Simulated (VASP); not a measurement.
# GaAs (Imm2) in VASP: single point with PBEsol

Aim: the single point of GaAs with PBEsol.

All numbers are computed with VASP 6.6.1; they aren't measurements. Logs are shortened: lines on timing, memory, paths and dates and some standing lists are left out, and cuts for length are marked.

### 1 The cell of the first run

The structure is orthorhombic, space group Imm2 (No. 44). Conventional cell: a = 3.868 Å, b = 4.167 Å, c = 5.470 Å, α = 90.00°, β = 90.00°, γ = 90.00°. Ga (site symmetry mm2) has 4 As at 2.37 to 2.49 Å within 3.1 Å. As (site symmetry mm2) has 4 Ga at 2.37 to 2.49 Å within 3.1 Å.

### 2 Single point, PBEsol

Contents of INCAR:

```
PREC = Accurate
ENCUT = 500
EDIFF = 1E-6
ISMEAR = 0
SIGMA = 0.02
LREAL = F
LASPH = T
NELM = 120
ALGO = Normal
ISIF = 2
LWAVE = F
LCHARG = T
GGA = PS
LELF = T
LVHAR = T
ISYM = 0
NBANDS = 16
GGA_COMPAT = F
```

Contents of KPOINTS:

```
Automatic mesh
0
Gamma
  9 7 16
```

Contents of POSCAR:

```
GaAs
1.0
    3.8681183853      0.0000000000      0.0000000000
    0.0000000000      5.4703454814      0.0000000000
    1.9340591927     -2.7351727407      2.0832539778
Ga As
1 1
Direct
    0.0000000000      0.0000000000      0.0000000000
    0.5000000000      0.7500000000      0.0000000000
```

Potentials or basis: VASP PAW PBE potentials, release 64 (Ga_d, As).

On the command line:

```sh
cat potpaw_PBE.64/Ga_d/POTCAR potpaw_PBE.64/As/POTCAR > POTCAR
mpirun -np 1 vasp_std > vasp.out
```

OUTCAR:

```text
PREC = Accurate
   ENCUT = 500
   EDIFF = 1E-6
   ISMEAR = 0
   LREAL = F
   LASPH = T
   NELM = 120
   ISIF = 2
   GGA = PS
   ISYM = 0

 ion  position               nearest neighbor table
   1  0.000  0.000  0.000-   2 2.37   2 2.37   2 2.49   2 2.49
   2  0.500  0.750  0.000-   1 2.37   1 2.37   1 2.49   1 2.49

IMPORTANT INFORMATION: All symmetrisations will be switched off!
NOSYMM: (Re-)initialisation of all symmetry stuff for point group C_1.

----------------------------------------------------------------------------------------

                                     Primitive cell

  volume of cell :      44.0815

  direct lattice vectors                    reciprocal lattice vectors
     3.868118385  0.000000000  0.000000000     0.258523628  0.000000000 -0.240009142
     0.000000000  5.470345481  0.000000000     0.000000000  0.182803811  0.240009142
     1.934059193 -2.735172741  2.083253978     0.000000000  0.000000000  0.480018284

  length of vectors
     3.868118385  5.470345481  3.944832318     0.352758919  0.301697898  0.480018284

  position of ions in fractional coordinates (direct lattice)
     0.000000000  0.000000000  0.000000000
     0.500000000  0.750000000  0.000000000

  ion indices of the primitive-cell ions
   primitive index   ion index
                 1           1
                 2           2

----------------------------------------------------------------------------------------

 KPOINTS: Automatic mesh

Automatic generation of k-mesh.
 Grid dimensions read from file:
 generate k-points for:    9    7   16

 Generating k-lattice:

  Cartesian coordinates                     Fractional coordinates (reciprocal lattice)
     0.028724848  0.000000000 -0.026667682     0.111111111  0.000000000 -0.000000000
     0.000000000  0.026114830  0.034287020     0.000000000  0.142857143  0.000000000
     0.000000000  0.000000000  0.030001143     0.000000000  0.000000000  0.062500000

  Length of vectors
     0.039195435  0.043099700  0.030001143

  Shift w.r.t. Gamma in fractional coordinates (k-lattice)
     0.000000000  0.000000000  0.000000000

 -----------------------------------------------------------------------------
|                                                                             |
|           W    W    AA    RRRRR   N    N  II  N    N   GGGG   !!!           |
|           W    W   A  A   R    R  NN   N  II  NN   N  G    G  !!!           |
|           W    W  A    A  R    R  N N  N  II  N N  N  G       !!!           |
|           W WW W  AAAAAA  RRRRR   N  N N  II  N  N N  G  GGG   !            |
|           WW  WW  A    A  R   R   N   NN  II  N   NN  G    G                |
|           W    W  A    A  R    R  N    N  II  N    N   GGGG   !!!           |
|                                                                             |
|     Your reciprocal lattice and k-lattice belong to different lattice       |
|     classes:                                                                |
|                                                                             |
|        The reciprocal lattice is face-centered orthorhombic,                |
|        whereas your k-lattice is triclinic.                                 |
|                                                                             |
|     Results are often still useful ...                                      |
|                                                                             |
 -----------------------------------------------------------------------------

 WARNING: IBZKPT: internal override: KBLOWUP is changed to .FALSE.
      ... skipping the blow-up phase ...

 Subroutine IBZKPT returns following result:
 ===========================================

 Found    505 irreducible k-points:

 Following reciprocal coordinates:
            Coordinates               Weight
  0.000000  0.000000  0.000000      1.000000
  0.111111  0.000000 -0.000000      2.000000
  0.222222  0.000000 -0.000000      2.000000
  0.333333  0.000000 -0.000000      2.000000
  0.444444  0.000000 -0.000000      2.000000
  0.000000  0.142857 -0.000000      2.000000
[... 16 lines left out ...]
 -0.111111  0.285714  0.000000      2.000000
  0.000000  0.428571  0.000000      2.000000
 [... further k-points ...]
   k-points           NKPTS =    505   k-points in BZ     NKDIM =    505   number of bands    NBANDS=     16
   number of dos      NEDOS =    301   number of ions     NIONS =      2
   total plane-waves  NPLWV =  33600
   dimension x,y,z NGX =    28 NGY =   40 NGZ =   30
   dimension x,y,z NGXF=    56 NGYF=   80 NGZF=   60
   ions per type =               1   1
   NGX,Y,Z   is equivalent  to a cutoff of  12.03, 12.16, 12.64 a.u.
   NGXF,Y,Z  is equivalent  to a cutoff of  24.07, 24.31, 25.29 a.u.
 SYSTEM =  unknown system
   PREC   = accura    normal or accurate (medium, high low for compatibility)
   ISTART =      0    job   : 0-new  1-cont  2-samecut
   ICHARG =      2    charge: 1-file 2-atom 10-const
   ISPIN  =      1    spin polarized calculation?
   LNONCOLLINEAR =      F non collinear calculations
   LSORBIT =      F    spin-orbit coupling
   LASPH  =      T    aspherical Exc in radial PAW
   ENCUT  =  500.0 eV  36.75 Ry    6.06 a.u.   7.05  9.97  7.19*2*pi/ulx,y,z
   NELM   =    120;   NELMIN=  2; NELMDL= -5     # of ELM steps
   EDIFF  = 0.1E-05   stopping-criterion for ELM
   LREAL  =      F    real-space projection
   EDIFFG = 0.1E-04   stopping-criterion for IOM
   NSW    =      0    number of steps for IOM
   IBRION =     -1    ionic relax: 0-MD 1-quasi-New 2-CG
   NFREE  =      0    steps in history (QN), initial steepest desc. (CG)
   ISIF   =      2    stress and relaxation
   ISYM   =      0    0-nonsym 1-usesym 2-fastsym
   POTIM  = 0.5000    time-step for ionic-motion
   TEBEG  =    0.0;   TEEND  =   0.0 temperature during run
   PSTRESS=    0.0 pullay stress
   NELECT =      18.0000    total number of electrons
   NUPDOWN=      -1.0000    fix difference up-down
   EMIN   =  10.00;   EMAX   =-10.00  energy-range for DOS
   EFERMI =   0.00;   METHOD = LEGACY
   ISMEAR =     0;   SIGMA  =   0.02  broadening in eV -4-tet -1-fermi 0-gaus
   EFERMI_NEDOS =   21; number of points for ismear=-14 and -15
   IALGO  =     38    algorithm
   IMIX   =      4    mixing-type and parameters
     AMIX     =   0.40;   BMIX     =  1.00
     AMIX_MAG =   1.60;   BMIX_MAG =  1.00
  volume/ion in A,a.u.               =      22.04       148.74
  Fermi-wavevector in a.u.,A,eV,Ry     =   1.214544  2.295156 20.070203  1.475118
  Thomas-Fermi vector in A             =   2.349961
   LORBIT       =      0    0 simple, 1 ext, 2 COOP (PROOUT), +10 PAW based schemes
   GGA     = PS    functional components
   LHFCALC =     F    Hartree Fock is set to
   AEXX    =    0.0000 exact exchange contribution
   IVDW    =     0    specifies the selected vdW correction
   LEPSILON=     F    determine dielectric tensor
   LRPA    =     F    only Hartree local field effects (RPA)
 non-spin polarized calculation
 Gauss-broadening in eV      SIGMA  =   0.02
  energy-cutoff  :      500.00
  volume of cell :       44.08
 maximum number of plane-waves:      1141
   NGX = 15   NGY = 19   NGZ = 15

 number of electron      18.0000000 magnetization

 Free energy of the ion-electron system (eV)
  ---------------------------------------------------
  ext. energy  EPLUGINS =         0.00000000
  ---------------------------------------------------
  free energy    TOTEN  =        -9.01430109 eV

  energy without entropy =       -9.01430109  energy(sigma->0) =       -9.01430109

 E-fermi :   4.1510     XC(G=0):  -9.8844

 val. band max:        4.0668564848   @ k =   0.0000   0.0000   0.0000
 cond. band min:       4.6172313263   @ k =   0.0000   0.0000   0.0000
 fundamental gap:      0.5503748415
 Fermi energy:         4.1510301826

 k-point     1 :       0.0000    0.0000    0.0000
  band No.  band energies     occupation
      1     -10.8073      2.00000
      2     -10.7947      2.00000
      3     -10.7891      2.00000
      4     -10.7119      2.00000
      5     -10.7045      2.00000
      6      -8.9027      2.00000
[... 8 lines left out ...]
     15      13.9028      0.00000
     16      14.5451      0.00000

 k-point     2 :       0.1111    0.0000   -0.0000
  band No.  band energies     occupation
      1     -10.8250      2.00000
      2     -10.7895      2.00000
      3     -10.7832      2.00000
      4     -10.7120      2.00000
      5     -10.7054      2.00000
      6      -8.7053      2.00000
[... 8 lines left out ...]
     15      12.6914      0.00000
     16      14.4882      0.00000

 k-point     3 :       0.2222    0.0000   -0.0000
  band No.  band energies     occupation
      1     -10.8646      2.00000
      2     -10.7734      2.00000
      3     -10.7681      2.00000
      4     -10.7173      2.00000
      5     -10.7039      2.00000
      6      -8.1417      2.00000
[... 8 lines left out ...]
     15      14.7986      0.00000
     16      15.0731      0.00000

 k-point     4 :       0.3333    0.0000   -0.0000
  band No.  band energies     occupation
      1     -10.9015      2.00000
      2     -10.7546      2.00000
      3     -10.7508      2.00000
      4     -10.7267      2.00000
      5     -10.6996      2.00000
      6      -7.3006      2.00000
[... 8 lines left out ...]
     15      15.9973      0.00000
     16      17.1004      0.00000

 k-point     5 :       0.4444    0.0000   -0.0000
  band No.  band energies     occupation
      1     -10.9224      2.00000
      2     -10.7430      2.00000
      3     -10.7393      2.00000
      4     -10.7327      2.00000
      5     -10.6963      2.00000
      6      -6.4617      2.00000
[... 8 lines left out ...]
     15      16.7947      0.00000
     16      17.6414      0.00000

 k-point     6 :       0.0000    0.1429   -0.0000
  band No.  band energies     occupation
      1     -10.8137      2.00000
      2     -10.8029      2.00000
      3     -10.7841      2.00000
      4     -10.7128      2.00000
      5     -10.7039      2.00000
      6      -8.6729      2.00000
[... 8 lines left out ...]
     15      13.2716      0.00000
     16      13.5161      0.00000

 k-point     7 :       0.1111    0.1429   -0.0000
  band No.  band energies     occupation
      1     -10.8234      2.00000
      2     -10.7907      2.00000
      3     -10.7844      2.00000
      4     -10.7128      2.00000
      5     -10.7046      2.00000
      6      -8.7003      2.00000
[... 8 lines left out ...]
     15      12.8761      0.00000
     16      13.6009      0.00000

 k-point     8 :       0.2222    0.1429   -0.0000
  band No.  band energies     occupation
      1     -10.8513      2.00000
      2     -10.7789      2.00000
      3     -10.7769      2.00000
      4     -10.7120      2.00000
      5     -10.7061      2.00000
      6      -8.3497      2.00000
[... 8 lines left out ...]
     15      13.4899      0.00000
     16      13.8121      0.00000

 k-point     9 :       0.3333    0.1429   -0.0000
  band No.  band energies     occupation
      1     -10.8861      2.00000
      2     -10.7651      2.00000
      3     -10.7622      2.00000
      4     -10.7178      2.00000
      5     -10.7025      2.00000
      6      -7.6737      2.00000
[... 8 lines left out ...]
     15      14.8463      0.00000
     16      15.2513      0.00000
[... 172 lines left out ...]
 k-point    19 :       0.4444    0.2857   -0.0000
  band No.  band energies     occupation
      1     -10.9024      2.00000
      2     -10.7639      2.00000
      3     -10.7609      2.00000
      4     -10.7120      2.00000
      5     -10.7017      2.00000
      6      -7.0282      2.00000
[... 8 lines left out ...]
     15      15.2116      0.00000
     16      16.4149      0.00000

 k-point    20 :      -0.4444    0.2857    0.0000
  band No.  band energies     occupation
      1     -10.9121      2.00000
      2     -10.7587      2.00000
      3     -10.7508      2.00000
      4     -10.7170      2.00000
      5     -10.7020      2.00000
      6      -6.4584      2.00000
[... 8 lines left out ...]
     15      15.4388      0.00000
     16      16.5828      0.00000

 k-point    21 :      -0.3333    0.2857    0.0000
  band No.  band energies     occupation
      1     -10.9089      2.00000
      2     -10.7601      2.00000
      3     -10.7475      2.00000
      4     -10.7197      2.00000
      5     -10.7040      2.00000
      6      -6.4216      2.00000
[... 8 lines left out ...]
     15      14.3354      0.00000
     16      17.9658      0.00000

 k-point    22 :      -0.2222    0.2857    0.0000
  band No.  band energies     occupation
      1     -10.8940      2.00000
      2     -10.7705      2.00000
      3     -10.7560      2.00000
      4     -10.7174      2.00000
      5     -10.7030      2.00000
      6      -6.9227      2.00000
[... 8 lines left out ...]
     15      15.4295      0.00000
     16      16.2070      0.00000

 k-point    23 :      -0.1111    0.2857    0.0000
  band No.  band energies     occupation
      1     -10.8712      2.00000
      2     -10.7848      2.00000
      3     -10.7683      2.00000
      4     -10.7136      2.00000
      5     -10.7017      2.00000
      6      -7.5618      2.00000
[... 8 lines left out ...]
     15      14.1493      0.00000
     16      15.3735      0.00000

 k-point    24 :       0.0000    0.4286    0.0000
  band No.  band energies     occupation
      1     -10.8745      2.00000
      2     -10.7881      2.00000
      3     -10.7707      2.00000
      4     -10.7128      2.00000
      5     -10.6980      2.00000
      6      -7.3575      2.00000
[... 8 lines left out ...]
     15      14.8787      0.00000
     16      15.6405      0.00000

 [... further k-points ...]
[... 5 lines left out ...]
  --------------------------------------------------------------------------------------
  -------------------------------------------------------------------------------------
  Total        2.2447455      1.0875118     -1.0736775      0.0000955     -0.0006750     -0.0007190
  in kB       81.5869993     39.5264509    -39.0236351      0.0034727     -0.0245340     -0.0261311
  external PRESSURE =      27.3632717 kB  Pullay stress =       0.0000000 kB

 VOLUME and BASIS-vectors are now :
 -----------------------------------------------------------------------------
  energy-cutoff  :      500.00
  volume of cell :       44.08
      direct lattice vectors                 reciprocal lattice vectors
     3.868118385  0.000000000  0.000000000     0.258523628  0.000000000 -0.240009142
     0.000000000  5.470345481  0.000000000     0.000000000  0.182803811  0.240009142
     1.934059193 -2.735172741  2.083253978     0.000000000  0.000000000  0.480018284

 POSITION                                       TOTAL-FORCE (eV/Angst)
 -----------------------------------------------------------------------------------
      0.00000      0.00000      0.00000         0.000697      0.628746     -0.000181
      1.93406      4.10276      0.00000        -0.000697     -0.628746      0.000181
 -----------------------------------------------------------------------------------
    total drift:                               -0.000034     -0.000108     -0.000017

  FREE ENERGIE OF THE ION-ELECTRON SYSTEM (eV)
  ---------------------------------------------------
  free  energy   TOTEN  =        -9.0143010885 eV

  energy  without entropy=       -9.0143010885  energy(sigma->0) =       -9.01430109
```

Run time: 11 min. Hardware: 1 thread of Oxide Virtual Turin-like, shared host; peak memory 0.43 GiB.

Results:

```
Free energy            : -9.0143 eV
Pressure               : 2.7 GPa
Largest force          : 0.629 eV/Å
Band gap on the k mesh : 0.55 eV
```

Forces in eV/Å, atoms in the order of the input:
```
Ga   0.001  0.629  0.000
As  -0.001 -0.629  0.000
```

Caveat: the stress differs along the axes, from -4 to 8 GPa; semilocal functionals underestimate gaps, and a narrow one can read as zero; the PAW data sets were made with another functional, which shifts forces and pressure a little.
